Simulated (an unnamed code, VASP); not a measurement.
# Ga2BSb3: VASP beside the unnamed code

```xyz
6
Lattice="6.9222 0.0000 0.0000 -3.4611 5.9948 0.0000 0.0000 0.0000 4.0793" Properties=species:S:1:pos:R:3 pbc="T T T"
Ga    0.0000    3.9965    2.0396
Ga    3.4611    1.9983    2.0396
B     0.0000    0.0000    2.0396
Sb   -1.7306    2.9974    0.0000
Sb    3.4611    0.0000    0.0000
Sb    1.7306    2.9974    0.0000
```

Change from the starting cell: species swapped into the TbB2Rh3 type (P6/mmm, No. 191).

Alike in both runs: functional PBE; k mesh 3 × 3 × 6; occupations gaussian, width 0.1 eV; no spin polarisation.

The unnamed code relaxed the structure, and its values are those at the end. VASP's run is a single point on that final structure, the one shown.

|  | VASP | unnamed code |
| --- | --- | --- |
| version | VASP 6.6.1 | unnamed code |
| potentials or method | VASP PAW PBE potentials, release 64 (Ga_d, B, Sb) | scalar-relativistic, plane waves, PAW |
| plane-wave cutoff (eV) | 520 | 420 |
| valence electrons in the cell | 44 | 74 |

|  | VASP | unnamed code | unnamed code less VASP |
| --- | --- | --- | --- |
| gap on the k mesh at the Fermi level (eV) | none | none | - |
| pressure (GPa) | 0.1 | 0.0 | -0.01 |

A gap of «none» marks a metal or a gap that the smearing closes. VASP's potentials hold 44 valence electrons a cell and the unnamed code's 74, so a difference there can come from the potentials and not from the codes.

Neither program's run includes spin-orbit coupling.

Time and hardware:

|  | VASP | unnamed code |
| --- | --- | --- |
| wall time | not given | 73 s |
| run on | 1 core | 1 thread |
| processor | Intel Xeon 6975P-C (Granite Rapids) | Intel Xeon at 2.7 GHz |
| launch command | `mpirun -np 1 vasp_std > vasp.out` | `dft run input.yaml --threads 1 --pin off --max-ram 2560MiB --backend cpu --events-out ev --progress --plain --runs-dir out` |

Each time is that of a single run on a shared host, so it is rough. The unnamed code's time covers its whole relaxation, of 7 steps. The unnamed code was a development build.
